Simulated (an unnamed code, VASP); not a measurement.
This is a calculation of Ge for the unnamed code.

Contents of input.yaml:

```yaml
crystal:
  lattice:
    - [-1.60842, 1.60842, 1.87318]
    - [1.60842, -1.60842, 1.87318]
    - [1.60842, 1.60842, -1.87318]
  atoms:
    - { symbol: Ge, position: [0.5, 0.5, 0.0] }
hamiltonian:
  xc: blyp
  pseudopotentials: { kind: paw }
  dispersion: d4
kpoints:
  mp_grid: { grid: [12, 12, 12] }
scf:
  occupations: { method: fermi_dirac, width: 0.05 }
output:
  forces: true
  stress: true
  eigenvalues: true
relax:
  f_tol: 0.01
  max_steps: 40
  cell: { stress_tol: 0.05 }
```

Potentials or basis: unnamed-code PAW.

Run with:

```bash
$ dft run input.yaml --threads 2 --pin off --max-ram 5632MiB --backend cpu --events-out ev --progress --plain --runs-dir out
```

Q: Translate it to VASP 6.6.1. Potentials there: VASP PAW PBE potentials, release 64 (Ge_d).

A: As run (the cutoff follows the program's own potentials):

File INCAR:

```
SYSTEM = Ge
PREC = Accurate
ENCUT = 600
EDIFF = 1E-6
ISMEAR = -1
SIGMA = 0.05
LREAL = .False.
LASPH = .True.
NELM = 80
ALGO = Normal
ISIF = 3
LWAVE = .False.
LCHARG = .False.
GGA = B5
ALDAX = 1.0
AGGAX = 1.0
AGGAC = 1.0
ALDAC = 0.0
IVDW = 13
VDW_S6 = 1.0
VDW_S8 = 2.34076671
VDW_A1 = 0.44488865
VDW_A2 = 4.0933009
IBRION = 2
NSW = 60
EDIFFG = -0.01
```

Contents of KPOINTS:

```
Automatic mesh
0
Gamma
  12 12 12
  0 0 0
```

POSCAR

```
Ge
1.0
   -1.6084200000      1.6084200000      1.8731800000
    1.6084200000     -1.6084200000      1.8731800000
    1.6084200000      1.6084200000     -1.8731800000
Ge
1
Direct
    0.5000000000      0.5000000000      0.0000000000
```

Potentials or basis: VASP PAW PBE potentials, release 64 (Ge_d).

Command:

```sh
$ cat potpaw_PBE.64/Ge_d/POTCAR > POTCAR
$ mpirun -np 1 vasp_std > vasp.out
```

Both were run:

|  | VASP | unnamed code | unnamed code less VASP |
| --- | --- | --- | --- |
| gap on the k mesh at the Fermi level, each at its own relaxed structure (eV) | none | none | - |
| relaxed volume (Å³/atom) | 22.50 | 22.50 | +0.001 |
| relaxed cell length with the largest relative difference (Å) | 3.107 | 3.107 | -0.0004 |

VASP's potentials were made for PBE, not for BLYP. A gap of «none» marks a metal or a gap that the smearing closes.

Noted on VASP's run: the volume moved by over 15 %. Noted on the unnamed code's run: the volume moved by over 15 %; the plane-wave basis is chosen anew once the cell has moved, so the energies of steps on either side of that aren't comparable.

How long it took:

|  | unnamed code | VASP |
| --- | --- | --- |
| wall time | 16 s | not given |
| run on | 2 threads | 1 core |
| processor | Arm Neoverse V2 | Intel Xeon 6975P-C (Granite Rapids) |
| launch command | `dft run input.yaml --threads 2 --pin off --max-ram 5632MiB --backend cpu --events-out ev --progress --plain --runs-dir out` | `mpirun -np 1 vasp_std > vasp.out` |

Each time is that of a single run on a host shared with other jobs, which can slow it. The unnamed code's time covers its whole relaxation, of 13 steps. The unnamed code was a development build. These times show the scale of the cost.
